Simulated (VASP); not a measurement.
# TePtS in VASP: a series of runs

Runs on TePtS. Level: PBE+D3(BJ). Tasks: single point.

Everything below comes from runs of VASP 6.6.1. Logs are shortened: lines on timing, memory, paths and dates and some standing lists are left out, and cuts for length are marked.

**1. The cell of the first run**

The cell holds a slab with vacuum, 3 atoms: a = 3.689 Å, b = 3.746 Å, c = 32.000 Å, α = 90.00°, β = 90.00°, γ = 119.50°.

**2. Single point, PBE+D3(BJ) (strain along x -0.020, then relaxed in part)**

File INCAR:

```
SYSTEM = TePtS
PREC = Accurate
ENCUT = 400
EDIFF = 1E-6
ISMEAR = 0
SIGMA = 0.02
LREAL = .FALSE.
LASPH = .TRUE.
NELM = 120
ALGO = Normal
ISIF = 2
LWAVE = .FALSE.
LCHARG = .TRUE.
LDIPOL = .TRUE.
IDIPOL = 3
DIPOL = 0.5 0.5 0.500
GGA = PE
IVDW = 12
LELF = .TRUE.
LVHAR = .TRUE.
LVACPOTAV = .TRUE.
NBANDS = 18
GGA_COMPAT = .FALSE.
NELMDL = -8
```

File KPOINTS:

```
Automatic mesh
0
G
  9 9 1
  0 0 0
```

File POSCAR:

```
TePtS
1.0
    3.6888974625      0.0000000000      0.0000000000
   -1.8444487313      3.2598764434      0.0000000000
    0.0000000000      0.0000000000     32.0000000000
Pt S Te
1 1 1
Direct
   -0.0003908940     -0.0007817879      0.5028331074
    0.3312534937      0.6625069874      0.5408739321
    0.6691374002      0.3382748005      0.4562929606
```

Potentials or basis: VASP PAW PBE potentials, release 64 (Pt, S, Te).

On the command line:

```
> cat potpaw_PBE.64/Pt/POTCAR potpaw_PBE.64/S/POTCAR potpaw_PBE.64/Te/POTCAR > POTCAR
> mpirun -np 1 vasp_std > vasp.out
```

OUTCAR:

```text
SYSTEM = TePtS
   PREC = Accurate
   ENCUT = 400
   EDIFF = 1E-6
   ISMEAR = 0
   LREAL = .FALSE.
   LASPH = .TRUE.
   NELM = 120
   ISIF = 2
   GGA = PE
   IVDW = 12
   NELMDL = -8
 IVDW          = 12

 ion  position               nearest neighbor table
   1  1.000  0.999  0.503-   2 2.47   2 2.47   2 2.48   3 2.62   3 2.62   3 2.62
   2  0.331  0.663  0.541-   1 2.47   1 2.47   1 2.48
   3  0.669  0.338  0.456-   1 2.62   1 2.62   1 2.62

  LATTYP: Found a base centered orthorhombic cell.
 ALAT       =     3.6888974625
 B/A-ratio  =     1.7673987833
 C/A-ratio  =     8.6746786337

  Lattice vectors:

 A1 = (   1.8444487313,  -3.2598764434,   0.0000000000)
 A2 = (   1.8444487312,   3.2598764434,   0.0000000000)
 A3 = (   0.0000000000,   0.0000000000,  32.0000000000)

Analysis of symmetry for initial positions (statically):
=====================================================================
 Subroutine PRICEL returns:
 Original cell was already a primitive cell.

 Routine SETGRP: Setting up the symmetry group for a
 base centered orthorhombic supercell.

 Subroutine GETGRP returns: Found  2 space group operations
 (whereof  2 operations were pure point group operations)
 out of a pool of  8 trial point group operations.

The static configuration has the point symmetry C_1h.

Analysis of symmetry for dynamics (positions and initial velocities):
=====================================================================
 Subroutine PRICEL returns:
 Original cell was already a primitive cell.

 Routine SETGRP: Setting up the symmetry group for a
 base centered orthorhombic supercell.

 Subroutine GETGRP returns: Found  2 space group operations
 (whereof  2 operations were pure point group operations)
 out of a pool of  8 trial point group operations.

The dynamic configuration has the point symmetry C_1h.

 Subroutine INISYM returns: Found  2 space group operations
 (whereof  2 operations are pure point group operations),
 and found     1 'primitive' translations

----------------------------------------------------------------------------------------

                                     Primitive cell

  volume of cell :     384.8112

  direct lattice vectors                    reciprocal lattice vectors
     3.688897462  0.000000000  0.000000000     0.271083707  0.153380046  0.000000000
    -1.844448731  3.259876443  0.000000000     0.000000000  0.306760093  0.000000000
     0.000000000  0.000000000 32.000000000     0.000000000  0.000000000  0.031250000

  length of vectors
     3.688897462  3.745502042 32.000000000     0.311467197  0.306760093  0.031250000

  position of ions in fractional coordinates (direct lattice)
     0.999609106  0.999218212  0.502833107
     0.331253494  0.662506987  0.540873932
     0.669137400  0.338274801  0.456292961

  ion indices of the primitive-cell ions
   primitive index   ion index
                 1           1
                 2           2
                 3           3

----------------------------------------------------------------------------------------

 KPOINTS: Automatic mesh

Automatic generation of k-mesh.
 Grid dimensions read from file:
 generate k-points for:    9    9    1

 Generating k-lattice:

  Cartesian coordinates                     Fractional coordinates (reciprocal lattice)
     0.030120412  0.017042227  0.000000000     0.111111111  0.000000000  0.000000000
     0.000000000  0.034084455  0.000000000     0.000000000  0.111111111  0.000000000
     0.000000000  0.000000000  0.031250000     0.000000000  0.000000000  1.000000000

  Length of vectors
     0.034607466  0.034084455  0.031250000

  Shift w.r.t. Gamma in fractional coordinates (k-lattice)
     0.000000000  0.000000000  0.000000000

 Subroutine IBZKPT returns following result:
 ===========================================

 Found     25 irreducible k-points:

 Following reciprocal coordinates:
            Coordinates               Weight
  0.000000  0.000000  0.000000      1.000000
  0.111111 -0.000000  0.000000      4.000000
  0.222222 -0.000000  0.000000      4.000000
  0.333333  0.000000  0.000000      4.000000
  0.444444 -0.000000  0.000000      4.000000
  0.000000  0.111111  0.000000      2.000000
[... 16 lines left out ...]
  0.333333  0.333333  0.000000      2.000000
  0.000000  0.444444  0.000000      2.000000
   k-points           NKPTS =     25   k-points in BZ     NKDIM =     25   number of bands    NBANDS=     18
   number of dos      NEDOS =    301   number of ions     NIONS =      3
   total plane-waves  NPLWV = 120960
   dimension x,y,z NGX =    24 NGY =   24 NGZ =  210
   dimension x,y,z NGXF=    48 NGYF=   48 NGZF=  420
   ions per type =               1   1   1
   NGX,Y,Z   is equivalent  to a cutoff of  10.82, 10.65, 10.91 a.u.
   NGXF,Y,Z  is equivalent  to a cutoff of  21.63, 21.31, 21.82 a.u.
 SYSTEM =  TePtS
   PREC   = accura    normal or accurate (medium, high low for compatibility)
   ISTART =      0    job   : 0-new  1-cont  2-samecut
   ICHARG =      2    charge: 1-file 2-atom 10-const
   ISPIN  =      1    spin polarized calculation?
   LNONCOLLINEAR =      F non collinear calculations
   LSORBIT =      F    spin-orbit coupling
   LASPH  =      T    aspherical Exc in radial PAW
   ENCUT  =  400.0 eV  29.40 Ry    5.42 a.u.   6.02  6.11 52.18*2*pi/ulx,y,z
   NELM   =    120;   NELMIN=  2; NELMDL= -8     # of ELM steps
   EDIFF  = 0.1E-05   stopping-criterion for ELM
   LREAL  =      F    real-space projection
   EDIFFG = 0.1E-04   stopping-criterion for IOM
   NSW    =      0    number of steps for IOM
   IBRION =     -1    ionic relax: 0-MD 1-quasi-New 2-CG
   NFREE  =      0    steps in history (QN), initial steepest desc. (CG)
   ISIF   =      2    stress and relaxation
   ISYM   =      2    0-nonsym 1-usesym 2-fastsym
   POTIM  = 0.5000    time-step for ionic-motion
   TEBEG  =    0.0;   TEEND  =   0.0 temperature during run
   PSTRESS=    0.0 pullay stress
   NELECT =      22.0000    total number of electrons
   NUPDOWN=      -1.0000    fix difference up-down
   EMIN   =  10.00;   EMAX   =-10.00  energy-range for DOS
   EFERMI =   0.00;   METHOD = LEGACY
   ISMEAR =     0;   SIGMA  =   0.02  broadening in eV -4-tet -1-fermi 0-gaus
   EFERMI_NEDOS =   21; number of points for ismear=-14 and -15
   IALGO  =     38    algorithm
   IMIX   =      4    mixing-type and parameters
     AMIX     =   0.40;   BMIX     =  1.00
     AMIX_MAG =   1.60;   BMIX_MAG =  1.00
  volume/ion in A,a.u.               =     128.27       865.61
  Fermi-wavevector in a.u.,A,eV,Ry     =   0.630667  1.191787  5.411586  0.397740
  Thomas-Fermi vector in A             =   1.693378
   LORBIT       =      0    0 simple, 1 ext, 2 COOP (PROOUT), +10 PAW based schemes
   GGA     = PE    functional components
   LHFCALC =     F    Hartree Fock is set to
   AEXX    =    0.0000 exact exchange contribution
   IVDW    =    12    specifies the selected vdW correction
   LEPSILON=     F    determine dielectric tensor
   LRPA    =     F    only Hartree local field effects (RPA)
 non-spin polarized calculation
 Gauss-broadening in eV      SIGMA  =   0.02
  energy-cutoff  :      400.00
  volume of cell :      384.81
 maximum number of plane-waves:      7050
   NGX = 13   NGY = 13   NGZ =105

 number of electron      21.9999998 magnetization

 dipolmoment           0.000000      0.000000      0.099937 electrons x Angstroem

 Free energy of the ion-electron system (eV)
  ---------------------------------------------------
  ext. energy  EPLUGINS =         0.00000000
  ---------------------------------------------------
  free energy    TOTEN  =       -14.16521585 eV

  energy without entropy =      -14.16521585  energy(sigma->0) =      -14.16521585

 E-fermi :  -3.1194     XC(G=0):  -2.1871

 val. band max:       -3.2509545071   @ k =   0.0000   0.0000   0.0000
 cond. band min:      -2.5392753229   @ k =   0.3333   0.3333   0.0000
 fundamental gap:      0.7116791843
 Fermi energy:        -3.1194080808

 k-point     1 :       0.0000    0.0000    0.0000
  band No.  band energies     occupation
      1     -16.8706      2.00000
      2     -14.8958      2.00000
      3      -8.6282      2.00000
      4      -8.5841      2.00000
      5      -8.5322      2.00000
      6      -6.5353      2.00000
[... 10 lines left out ...]
     17       2.2342      0.00000
     18       2.3716      0.00000

 k-point     2 :       0.1111   -0.0000    0.0000
  band No.  band energies     occupation
      1     -16.7294      2.00000
      2     -14.8804      2.00000
      3      -8.6925      2.00000
      4      -8.4977      2.00000
      5      -8.3803      2.00000
      6      -6.6520      2.00000
[... 10 lines left out ...]
     17       2.5308      0.00000
     18       2.6231      0.00000

 k-point     3 :       0.2222   -0.0000    0.0000
  band No.  band energies     occupation
      1     -16.3454      2.00000
      2     -14.8293      2.00000
      3      -8.6998      2.00000
      4      -8.3240      2.00000
      5      -8.0590      2.00000
      6      -7.2558      2.00000
[... 10 lines left out ...]
     17       2.8443      0.00000
     18       3.0499      0.00000

 k-point     4 :       0.3333    0.0000    0.0000
  band No.  band energies     occupation
      1     -15.8704      2.00000
      2     -14.7056      2.00000
      3      -8.8558      2.00000
      4      -8.2149      2.00000
      5      -8.1852      2.00000
      6      -7.3662      2.00000
[... 375 lines left out ...]
      4      -8.3765      2.00000
      5      -7.8937      2.00000
      6      -7.2848      2.00000
[... 10 lines left out ...]
     17       4.5914      0.00000
     18       4.8641      0.00000

 k-point    23 :       0.3333    0.3333    0.0000
  band No.  band energies     occupation
      1     -15.4432      2.00000
      2     -14.2959      2.00000
      3      -8.8927      2.00000
      4      -8.6948      2.00000
      5      -8.2095      2.00000
      6      -7.0398      2.00000
[... 10 lines left out ...]
     17       4.8580      0.00000
     18       5.5209      0.00000

 k-point    24 :       0.0000    0.4444    0.0000
  band No.  band energies     occupation
      1     -15.5999      2.00000
      2     -14.5728      2.00000
      3      -9.6099      2.00000
      4      -8.1134      2.00000
      5      -7.8541      2.00000
      6      -7.1470      2.00000
[... 10 lines left out ...]
     17       4.1695      0.00000
     18       4.3576      0.00000

 [... further k-points ...]

------------------------ aborting loop because EDIFF is reached ----------------------------------------

 Edisp (eV)   -0.94733

 E8    (eV) :    -0.4386

  FORCE on cell =-STRESS in cart. coord.  units (eV):
  Direction    XX          YY          ZZ          XY          YZ          ZX
  --------------------------------------------------------------------------------------
  -------------------------------------------------------------------------------------
  Total       0.85756     0.13219    -0.10876    -0.00000     0.00149    -0.00000
  in kB       3.57047     0.55039    -0.45284    -0.00000     0.00621    -0.00000
  external pressure =        1.22 kB  Pullay stress =        0.00 kB

 VOLUME and BASIS-vectors are now :
 -----------------------------------------------------------------------------
  energy-cutoff  :      400.00
  volume of cell :      384.81
      direct lattice vectors                 reciprocal lattice vectors
     3.688897462  0.000000000  0.000000000     0.271083707  0.153380046  0.000000000
    -1.844448731  3.259876443  0.000000000     0.000000000  0.306760093  0.000000000
     0.000000000  0.000000000 32.000000000     0.000000000  0.000000000  0.031250000

 POSITION                                       TOTAL-FORCE (eV/Angst)
 -----------------------------------------------------------------------------------
      1.84445      3.25733     16.09066         0.000000     -0.000008     -0.004113
     -0.00000      2.15969     17.30797        -0.000000      0.000423     -0.030246
      1.84445      1.10273     14.60137         0.000000     -0.000415      0.034359
 -----------------------------------------------------------------------------------
    total drift:                               -0.000000     -0.000374      0.000092

  FREE ENERGIE OF THE ION-ELECTRON SYSTEM (eV)
  ---------------------------------------------------
  free  energy   TOTEN  =       -15.1125478377 eV

  energy  without entropy=      -15.1125478377  energy(sigma->0) =      -15.11254784

 vacuum level on the upper side and lower side of the slab         2.857         1.354
```

Run time: 3.1 min. Hardware: 1 thread of Intel Xeon 8481C, shared host; peak memory 0.42 GiB.

What came out:

| Quantity | Value |
| --- | --- |
| Free energy | -15.1125 eV |
| Largest force | 0.034 eV/Å |
| Band gap on the k mesh | 0.71 eV (least direct gap 1.34 eV) |
| Dispersion energy per atom | -0.316 eV |

Forces on the atoms (eV/Å):
```
Pt   0.000  0.000 -0.004
S    0.000  0.000 -0.030
Te   0.000  0.000  0.034
```

Levels at points of the mesh, in eV from the valence-band top:
```csv
k point,band 7,band 8,band 9,band 10,band 11,band 12,band 13,band 14,band 15,band 16
"(0.00, 0.00, 0.00)",-3.20,-2.00,-0.67,-0.15,0.00,2.83,2.86,3.78,4.70,5.05
```

Caveat: the cell differs from its parent crystal (strain along x -0.020, then relaxed in part); spin-orbit coupling is left out, which moves the levels of the heavy elements.

**3. Single point, PBE+D3(BJ) (strain along x +0.020, then relaxed in part)**

File INCAR:

```
PREC     = Accurate       # precision mode
ENCUT    = 400            # plane-wave cutoff, eV
EDIFF    = 1E-6           # SCF threshold, eV
ISMEAR   = 0              # smearing method
SIGMA    = 0.02           # smearing width, eV
LREAL    = False          # projectors in reciprocal space
LASPH    = True           # aspherical terms in the spheres
NELM     = 120            # most SCF steps
ALGO     = Normal         # electronic algorithm
ISIF     = 2              # what is computed and relaxed
LWAVE    = False          # write WAVECAR
LCHARG   = False          # write CHGCAR
LDIPOL   = True         
IDIPOL   = 3            
DIPOL    = 0.5 0.5 0.500
GGA      = PE             # functional
IVDW     = 12             # dispersion correction
NBANDS   = 18             # bands
GGA_COMPAT= False        
NELMDL   = -8
```

File KPOINTS:

```
regular mesh
0
Gamma
  9 9 1
```

File POSCAR:

```
TePtS
1.0
    3.8394647059      0.0000000000      0.0000000000
   -1.9197323530      3.2598764434      0.0000000000
    0.0000000000      0.0000000000     32.0000000000
Pt S Te
1 1 1
Direct
    0.0004472100      0.0008944200      0.5025917008
    0.3351802284      0.6703604569      0.5396201798
    0.6643725616      0.3287451231      0.4577881193
```

Potentials or basis: VASP PAW PBE potentials, release 64 (Pt, S, Te).

On the command line:

```
> cat potpaw_PBE.64/Pt/POTCAR potpaw_PBE.64/S/POTCAR potpaw_PBE.64/Te/POTCAR > POTCAR
> mpirun -np 1 vasp_std > vasp.out
```

Run time: 4.5 min. Hardware: 1 thread of Intel Xeon 8481C, shared host; peak memory 0.52 GiB.

The run converged. Its results:

```yaml
Free_energy: -15.1111 eV
Largest_force: 0.029 eV/Å
Band_gap_on_the_k_mesh: 0.88 eV (least direct gap 1.21 eV)
Dispersion_energy_per_atom: -0.305 eV
```

Forces on the atoms (eV/Å):
```
Pt   0.000  0.004  0.003
S    0.000 -0.006 -0.029
Te   0.000  0.002  0.026
```

Levels at points of the mesh, in eV from the valence-band top:
| k point | band 8 | band 9 | band 10 | band 11 | band 12 | band 13 | band 14 | band 15 |
| --- | --- | --- | --- | --- | --- | --- | --- | --- |
| (0.00, 0.00, 0.00) | -1.69 | -0.49 | -0.18 | -0.04 | 2.82 | 2.83 | 3.88 | 4.82 |

Caveat: the cell differs from its parent crystal (strain along x +0.020, then relaxed in part); spin-orbit coupling is left out, which moves the levels of the heavy elements.

**4. Single point, PBE+D3(BJ)**

This run uses another cell than the first one.

File INCAR:

```
ALGO = Normal
DIPOL = 0.5 0.5 0.500
EDIFF = 1E-6
ENCUT = 400
GGA = PE
GGA_COMPAT = F
IDIPOL = 3
ISIF = 2
ISMEAR = 0
IVDW = 12
LASPH = T
LCHARG = T
LDIPOL = T
LELF = T
LREAL = F
LVACPOTAV = T
LVHAR = T
LWAVE = F
NBANDS = 18
NELM = 120
NELMDL = -8
PREC = Accurate
SIGMA = 0.1
```

File KPOINTS:

```
k-points
0
Gamma
  6 6 1
```

File POSCAR:

```
TePtS
1.0
    3.7673839239      0.0000000000      0.0000000000
   -1.8836919620      3.2626501839      0.0000000000
    0.0000000000      0.0000000000     32.0000000000
Pt S Te
1 1 1
Direct
    0.0000000000      0.0000000000      0.5026838448
    0.3333333333      0.6666666667      0.5401550927
    0.6666666667      0.3333333333      0.4571610625
```

On the command line:

```
> cat potpaw_PBE.64/Pt/POTCAR potpaw_PBE.64/S/POTCAR potpaw_PBE.64/Te/POTCAR > POTCAR
> mpirun -np 1 vasp_std > vasp.out
```

Wall time 1.9 min (1 thread of Intel Xeon 8481C, shared host); peak memory 0.42 GiB.

It converged, with:

```yaml
Free_energy: -15.1205 eV
Largest_force: 0.032 eV/Å
Band_gap_on_the_k_mesh: 0.90 eV (least direct gap 1.49 eV)
Dispersion_energy_per_atom: -0.310 eV
```

Forces on the atoms (eV/Å):
```
Pt   0.000  0.000 -0.003
S    0.000  0.000 -0.029
Te   0.000  0.000  0.032
```

Levels at points of the mesh, in eV from the valence-band top:
```
           k point  band 9  band 10  band 11  band 12  band 13  band 14
(0.00, 0.00, 0.00)   -0.46     0.00     0.00     2.94     2.94     3.93
(0.50, 0.00, 0.00)   -2.20    -1.85    -1.37     2.15     2.51     4.01
```

Caveat: spin-orbit coupling is left out, which moves the levels of the heavy elements.

**5. The runs side by side**

```csv
cell,k mesh,smearing,gap on the mesh (eV),largest force (eV/Å)
"a = 3.689, b = 3.746, c = 32.000 Å, angles 90.0, 90.0, 119.5°, 3 atoms, atomic positions A",9 × 9 × 1,gaussian 0.02 eV,0.71,0.03
"a = 3.839, b = 3.783, c = 32.000 Å, angles 90.0, 90.0, 120.5°, 3 atoms, atomic positions B",9 × 9 × 1,gaussian 0.02 eV,0.88,0.03
"a = 3.767, b = 3.767, c = 32.000 Å, angles 90.0, 90.0, 120.0°, 3 atoms, atomic positions C",6 × 6 × 1,gaussian 0.1 eV,0.90,0.03
```

Alike in all rows: task single point; level PBE+D3(BJ); potentials or basis VASP PAW PBE potentials, release 64 (Pt, S, Te); no spin polarisation; cutoff (eV) 400.

Caveats: spin-orbit coupling is left out, which moves the levels of the heavy elements.

Total energies depend on the potentials used, so only differences within one code and one set of settings carry meaning.
